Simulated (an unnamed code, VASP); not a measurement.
## BAs in VASP and in the unnamed code

Contents of INCAR:

```
SYSTEM = BAs
PREC = Accurate
ENCUT = 600
EDIFF = 1E-6
ISMEAR = -1
SIGMA = 0.05
LREAL = .False.
LASPH = .True.
NELM = 100
ALGO = Normal
ISIF = 3
LWAVE = .False.
LCHARG = .False.
GGA = PS
IVDW = 12
IBRION = 2
NSW = 60
EDIFFG = -0.01
```

KPOINTS

```
Automatic mesh
0
Gamma
  12 8 6
  0 0 0
```

File POSCAR:

```
BAs
1.0
    2.1275493300      0.0000000000      0.0000000000
    0.0000000000      3.1740629400      0.0000000000
    0.0000000000      0.0000000000      4.9509801800
B As
1 1
Direct
    0.0000000000      0.5000000000      0.0000000000
    0.5000000000      0.5000000000      0.5000000000
```

The input input.yaml:

```yaml
crystal:
  lattice:
    - [2.12754933, 0.0, 0.0]
    - [0.0, 3.17406294, 0.0]
    - [0.0, 0.0, 4.95098018]
  atoms:
    - { symbol: B, position: [0.0, 0.5, 0.0] }
    - { symbol: As, position: [0.5, 0.5, 0.5] }
hamiltonian:
  xc: pbesol
  pseudopotentials: { kind: paw }
  dispersion: d3bj
kpoints:
  mp_grid: { grid: [12, 8, 6] }
scf:
  occupations: { method: fermi_dirac, width: 0.05 }
output:
  forces: true
  stress: true
  eigenvalues: true
  write_density: true
  write_potential: true
  elf: true
  volumetric_format: npy
relax:
  f_tol: 0.01
  max_steps: 40
  cell: { stress_tol: 0.05 }
```

Alike in both runs: task relaxation of cell and atoms; functional PBEsol; dispersion D3(BJ); k mesh 12 × 8 × 6; occupations fermi-dirac, width 0.05 eV; no spin polarisation.

|  | VASP | unnamed code |
| --- | --- | --- |
| version | VASP 6.6.1 | unnamed code |
| potentials or method | VASP PAW PBE potentials, release 64 (B, As) | unnamed-code PAW |
| plane-wave cutoff (eV) | 600 | 420 |
| valence electrons in the cell | 8 | 18 |

```tsv
	VASP	unnamed code	unnamed code less VASP
gap on the k mesh at the Fermi level, each at its own relaxed structure (eV)	none	none	-
relaxed volume (Å³/atom)	12.27	12.20	-0.067
relaxed cell length with the largest relative difference (Å)	2.539	2.534	-0.0053
```

VASP's potentials were made for PBE, not for PBEsol. A gap of «none» marks a metal or a gap that the smearing closes. VASP's potentials hold 8 valence electrons a cell and the unnamed code's 18, so a difference there can come from the potentials and not from the codes.

Noted on VASP's run: the volume moved by over 15 %. Noted on the unnamed code's run: the volume moved by over 15 %; the plane-wave basis is chosen anew once the cell has moved, so the energies of steps on either side of that aren't comparable.

Cost of the runs:

|  | VASP | unnamed code |
| --- | --- | --- |
| wall time | not given | 45 s |
| run on | 1 core | 2 threads |
| processor | AMD EPYC 7R13 | Arm Neoverse V2 |
| launch command | `mpirun -np 1 vasp_std > vasp.out` | `dft run input.yaml --threads 2 --pin off --max-ram 5632MiB --backend cpu --events-out ev --progress --plain --runs-dir out` |

Each time is that of a single run on a host shared with other jobs, which can slow it. The unnamed code's time covers its whole relaxation, of 26 steps. The unnamed code was a development build. These times show the scale of the cost.
